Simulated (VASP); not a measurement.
A run of VASP 6.6.1 is set up as follows.

File INCAR:

```
PREC = Accurate
ENCUT = 520
EDIFF = 1E-6
ISMEAR = 0
SIGMA = 0.05
LREAL = F
LASPH = T
NELM = 100
ALGO = Normal
ISIF = 2
LWAVE = F
LCHARG = F
GGA = CA
NBANDS = 28
```

Contents of KPOINTS:

```
Automatic mesh
0
Gamma
  6 6 4
```

The input POSCAR:

```
SnSe
1.0
    4.1270504543      0.0000000000      0.0000000000
    0.0000000000      4.1270504543      0.0000000000
    0.0000000000      0.0000000000     10.9796229033
Sn Se
2 2
Direct
    0.5000000000      0.0000000000      0.3781633345
    0.0000000000      0.5000000000      0.6218366655
    0.5000000000      0.0000000000      0.6217782147
    0.0000000000      0.5000000000      0.3782217853
```

Potentials or basis: VASP PAW LDA potentials, release 64 (Sn_d, Se).

Launch:

```bash
$ cat potpaw_LDA.64/Sn_d/POTCAR potpaw_LDA.64/Se/POTCAR > POTCAR
$ mpirun -np 1 vasp_std > vasp.out
```

Question: Predict the largest force.

Answer: 0.104 eV/Å.

Question: What does it give for the band gap on the k mesh?

Answer: 1.34 eV (least direct gap 1.50 eV).

Forces in eV/Å, atoms in the order of the input:
```
Sn   0.000  0.000 -0.104
Sn   0.000  0.000  0.104
Se   0.000  0.000  0.081
Se   0.000  0.000 -0.081
```

Caveat: the cell differs from its parent crystal (strain -0.015 along x and y, +0.000 along z); there is no dipole correction, which matters where the two faces differ; spin-orbit coupling is left out, which moves the levels of the heavy elements.

Run time: the LDA single point behind this (4 atoms in its input) needed 58 s (wall time) on one MPI rank of Intel Xeon 6975P-C (Granite Rapids). The host was shared, so the time is rough.
